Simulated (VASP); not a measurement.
# GaS5 (P-62m) in VASP: single point with PBE

Aim: the single point of GaS5 with PBE.

All numbers are computed with VASP 6.6.1; they aren't measurements. Logs are shortened: lines on timing, memory, paths and dates and some standing lists are left out, and cuts for length are marked.

### Step 1. The cell of the first run

The structure is hexagonal, space group P-62m (No. 189). Conventional cell: a = 4.660 Å, b = 4.660 Å, c = 7.349 Å, α = 90.00°, β = 90.00°, γ = 120.00°. Ga (site symmetry -62m) has 6 S at 2.69 Å within 3.5 Å. S (site symmetry m2m) has 2 S at 2.11 Å within 2.8 Å. S (site symmetry -6) has 3 S at 2.69 Å and 3 Ga at 2.69 Å within 3.5 Å.

The cell was generated, and may not be a known phase.

### Step 2. Single point, PBE

INCAR reads:

```
ALGO     = Normal         # electronic algorithm
EDIFF    = 1E-6           # SCF threshold, eV
ENCUT    = 500            # plane-wave cutoff, eV
GGA      = PE             # functional
GGA_COMPAT= F            
ISIF     = 2              # what is computed and relaxed
ISMEAR   = 0              # smearing method
LASPH    = T              # aspherical terms in the spheres
LCHARG   = F              # write CHGCAR
LREAL    = F              # projectors in reciprocal space
LWAVE    = F              # write WAVECAR
NBANDS   = 30             # bands
NELM     = 120            # most SCF steps
PREC     = Accurate       # precision mode
SIGMA    = 0.2            # smearing width, eV
```

KPOINTS reads:

```
k-points
0
Gamma
  3 3 3
```

POSCAR reads:

```
GaS5
1.0
    4.6601659992      0.0000000000      0.0000000000
   -2.3300829996      4.0358221411      0.0000000000
    0.0000000000      0.0000000000      7.3489789753
Ga S
1 5
Direct
    0.0000000000      0.0000000000      0.0000000000
    0.2614091323      0.0000000000      0.5000000000
    0.7385908677      0.7385908677      0.5000000000
    0.0000000000      0.2614091323      0.5000000000
    0.3333333333      0.6666666667      0.0000000000
    0.6666666667      0.3333333333      0.0000000000
```

Potentials or basis: VASP PAW PBE potentials, release 64 (Ga_d, S).

The run is started by

```
> cat potpaw_PBE.64/Ga_d/POTCAR potpaw_PBE.64/S/POTCAR > POTCAR
> mpirun -np 1 vasp_std > vasp.out
```

OUTCAR:

```text
EDIFF = 1E-6
   ENCUT = 500
   GGA = PE
   ISIF = 2
   ISMEAR = 0
   LASPH = T
   LREAL = F
   NELM = 120
   PREC = Accurate

 ion  position               nearest neighbor table
   1  0.000  0.000  0.000-   5 2.69   6 2.69   5 2.69   6 2.69   6 2.69   5 2.69
   2  0.261  0.000  0.500-   4 2.11   3 2.11
   3  0.739  0.739  0.500-   4 2.11   2 2.11
   4  0.000  0.261  0.500-   3 2.11   2 2.11
   5  0.333  0.667  0.000-   6 2.69   6 2.69   1 2.69   1 2.69   1 2.69   6 2.69
   6  0.667  0.333  0.000-   5 2.69   5 2.69   1 2.69   1 2.69   1 2.69   5 2.69

  LATTYP: Found a hexagonal cell.
 ALAT       =     4.6601659992
 C/A-ratio  =     1.5769779395

  Lattice vectors:

 A1 = (   4.6601659992,   0.0000000000,   0.0000000000)
 A2 = (  -2.3300829996,   4.0358221411,   0.0000000000)
 A3 = (   0.0000000000,   0.0000000000,   7.3489789753)

Analysis of symmetry for initial positions (statically):
=====================================================================
 Subroutine PRICEL returns:
 Original cell was already a primitive cell.

 Routine SETGRP: Setting up the symmetry group for a
 hexagonal supercell.

 Subroutine GETGRP returns: Found 12 space group operations
 (whereof 12 operations were pure point group operations)
 out of a pool of 24 trial point group operations.

The static configuration has the point symmetry D_3h.

Analysis of symmetry for dynamics (positions and initial velocities):
=====================================================================
 Subroutine PRICEL returns:
 Original cell was already a primitive cell.

 Routine SETGRP: Setting up the symmetry group for a
 hexagonal supercell.

 Subroutine GETGRP returns: Found 12 space group operations
 (whereof 12 operations were pure point group operations)
 out of a pool of 24 trial point group operations.

The dynamic configuration has the point symmetry D_3h.

 Subroutine INISYM returns: Found 12 space group operations
 (whereof 12 operations are pure point group operations),
 and found     1 'primitive' translations

----------------------------------------------------------------------------------------

                                     Primitive cell

[... 77 lines left out ...]
   ENCUT  =  500.0 eV  36.75 Ry    6.06 a.u.   8.50  8.50 13.40*2*pi/ulx,y,z
   NELM   =    120;   NELMIN=  2; NELMDL= -5     # of ELM steps
   EDIFF  = 0.1E-05   stopping-criterion for ELM
   LREAL  =      F    real-space projection
   EDIFFG = 0.1E-04   stopping-criterion for IOM
   NSW    =      0    number of steps for IOM
   IBRION =     -1    ionic relax: 0-MD 1-quasi-New 2-CG
   NFREE  =      0    steps in history (QN), initial steepest desc. (CG)
   ISIF   =      2    stress and relaxation
   ISYM   =      2    0-nonsym 1-usesym 2-fastsym
   POTIM  = 0.5000    time-step for ionic-motion
   TEBEG  =    0.0;   TEEND  =   0.0 temperature during run
   PSTRESS=    0.0 pullay stress
   NELECT =      43.0000    total number of electrons
   NUPDOWN=      -1.0000    fix difference up-down
   EMIN   =  10.00;   EMAX   =-10.00  energy-range for DOS
   EFERMI =   0.00;   METHOD = LEGACY
   ISMEAR =     0;   SIGMA  =   0.20  broadening in eV -4-tet -1-fermi 0-gaus
   EFERMI_NEDOS =   21; number of points for ismear=-14 and -15
   IALGO  =     38    algorithm
   IMIX   =      4    mixing-type and parameters
     AMIX     =   0.40;   BMIX     =  1.00
     AMIX_MAG =   1.60;   BMIX_MAG =  1.00
  volume/ion in A,a.u.               =      23.04       155.46
  Fermi-wavevector in a.u.,A,eV,Ry     =   1.109288  2.096250 16.742229  1.230519
  Thomas-Fermi vector in A             =   2.245825
   LORBIT       =      0    0 simple, 1 ext, 2 COOP (PROOUT), +10 PAW based schemes
   GGA     = PE    functional components
   LHFCALC =     F    Hartree Fock is set to
   AEXX    =    0.0000 exact exchange contribution
   IVDW    =     0    specifies the selected vdW correction
   LEPSILON=     F    determine dielectric tensor
   LRPA    =     F    only Hartree local field effects (RPA)
 non-spin polarized calculation
 Gauss-broadening in eV      SIGMA  =   0.20
  energy-cutoff  :      500.00
  volume of cell :      138.22
 maximum number of plane-waves:      3549
 NGX is ok and might be reduce to    36

 number of electron      42.9999995 magnetization

 Free energy of the ion-electron system (eV)
  ---------------------------------------------------
  ext. energy  EPLUGINS =         0.00000000
  ---------------------------------------------------
  free energy    TOTEN  =       -20.60538981 eV

  energy without entropy =      -20.53940065  energy(sigma->0) =      -20.57239523

 E-fermi :   3.3230     XC(G=0):  -9.0437

 val. band max:        3.2125023695   @ k =   0.0000   0.0000   0.3333
 cond. band min:       3.4372481523   @ k =   0.0000   0.0000   0.0000
 fundamental gap:      0.2247457828
 Fermi energy:         3.3229533071

 k-point     1 :       0.0000    0.0000    0.0000
  band No.  band energies     occupation
      1     -14.2724      2.00000
      2     -11.5784      2.00000
      3     -11.3002      2.00000
      4     -11.3002      2.00000
      5     -11.2912      2.00000
      6     -11.2912      2.00000
[... 187 lines left out ...]
     29      10.3586      0.00000
     30      10.3586      0.00000

------------------------ aborting loop because EDIFF is reached ----------------------------------------

  FORCE on cell =-STRESS in cart. coord.  units (eV):
  Direction    XX          YY          ZZ          XY          YZ          ZX
  --------------------------------------------------------------------------------------
  -------------------------------------------------------------------------------------
  Total        0.0022350      0.0022350      0.4125025      0.0000000     -0.0000000      0.0000000
  in kB        0.0259081      0.0259081      4.7816392      0.0000000     -0.0000000      0.0000000
  external PRESSURE =       1.6111518 kB  Pullay stress =       0.0000000 kB

 VOLUME and BASIS-vectors are now :
 -----------------------------------------------------------------------------
  energy-cutoff  :      500.00
  volume of cell :      138.22
      direct lattice vectors                 reciprocal lattice vectors
     4.660165999  0.000000000  0.000000000     0.214584631  0.123890494  0.000000000
    -2.330083000  4.035822141  0.000000000     0.000000000  0.247780989  0.000000000
     0.000000000  0.000000000  7.348978975     0.000000000  0.000000000  0.136073324

 POSITION                                       TOTAL-FORCE (eV/Angst)
 -----------------------------------------------------------------------------------
      0.00000      0.00000      0.00000         0.000000      0.000000     -0.000000
      1.21821      0.00000      3.67449        -0.183851      0.000000      0.000000
      1.72098      2.98082      3.67449         0.091925      0.159219      0.000000
     -0.60910      1.05500      3.67449         0.091925     -0.159219     -0.000000
     -0.00000      2.69055      0.00000         0.000000      0.000000     -0.000000
      2.33008      1.34527      0.00000         0.000000      0.000000     -0.000000
 -----------------------------------------------------------------------------------
    total drift:                               -0.000000     -0.000000     -0.000000

  FREE ENERGIE OF THE ION-ELECTRON SYSTEM (eV)
  ---------------------------------------------------
  free  energy   TOTEN  =       -20.6053898052 eV

  energy  without entropy=      -20.5394006497  energy(sigma->0) =      -20.57239523
```

OSZICAR:

```text
N       E                     dE             d eps       ncg     rms          rms(c)
DAV:   1     0.332494598520E+03    0.33249E+03   -0.18094E+04   400   0.147E+03
DAV:   2     0.222285407520E+02   -0.31027E+03   -0.29581E+03   420   0.383E+02
DAV:   3    -0.192105676536E+02   -0.41439E+02   -0.40424E+02   458   0.116E+02
DAV:   4    -0.211699903728E+02   -0.19594E+01   -0.19311E+01   456   0.277E+01
DAV:   5    -0.212234938001E+02   -0.53503E-01   -0.53433E-01   440   0.420E+00    0.200E+01
DAV:   6    -0.207635936336E+02    0.45990E+00   -0.20610E+00   512   0.109E+01    0.122E+01
DAV:   7    -0.206532373819E+02    0.11036E+00   -0.61405E-01   442   0.365E+00    0.311E+00
DAV:   8    -0.206187500472E+02    0.34487E-01   -0.37389E-01   454   0.215E+00    0.711E-01
DAV:   9    -0.206061603346E+02    0.12590E-01   -0.22314E-02   430   0.895E-01    0.439E-01
DAV:  10    -0.206070430560E+02   -0.88272E-03   -0.17451E-02   448   0.558E-01    0.237E-01
DAV:  11    -0.206053562361E+02    0.16868E-02   -0.46342E-03   434   0.289E-01    0.919E-02
DAV:  12    -0.206055153254E+02   -0.15909E-03   -0.42417E-04   434   0.108E-01    0.692E-02
DAV:  13    -0.206053908098E+02    0.12452E-03   -0.22456E-04   456   0.647E-02    0.105E-02
DAV:  14    -0.206053889479E+02    0.18620E-05   -0.31261E-05   432   0.236E-02    0.762E-03
DAV:  15    -0.206053907996E+02   -0.18517E-05   -0.32782E-06   368   0.735E-03    0.753E-03
DAV:  16    -0.206053898052E+02    0.99431E-06   -0.12808E-06   272   0.545E-03
   1 F= -.20605390E+02 E0= -.20572395E+02  d E =-.659892E-01
```

Run time: 34 s. Hardware: 1 thread of Intel Xeon 8481C, shared host; peak memory 0.24 GiB.

Results:

```yaml
Free_energy: -20.6054 eV
Pressure: 0.2 GPa
Largest_force: 0.184 eV/Å
Band_gap_on_the_k_mesh: zero (an odd number of electrons rules out a gap without spin polarisation)
```

Forces in eV/Å, atoms in the order of the input:
```
Ga   0.000  0.000  0.000
S   -0.184  0.000  0.000
S    0.092  0.159  0.000
S    0.092 -0.159  0.000
S    0.000  0.000  0.000
S    0.000  0.000  0.000
```

Caveat: the k points lie up to 0.52 Å⁻¹ apart, too coarse for converged energies and pressures of a metal; an odd number of electrons without spin polarisation forces a metal; a magnetic or distorted state may lie lower.

The gap in the log of VASP goes by the Fermi energy; the results here count the filled bands.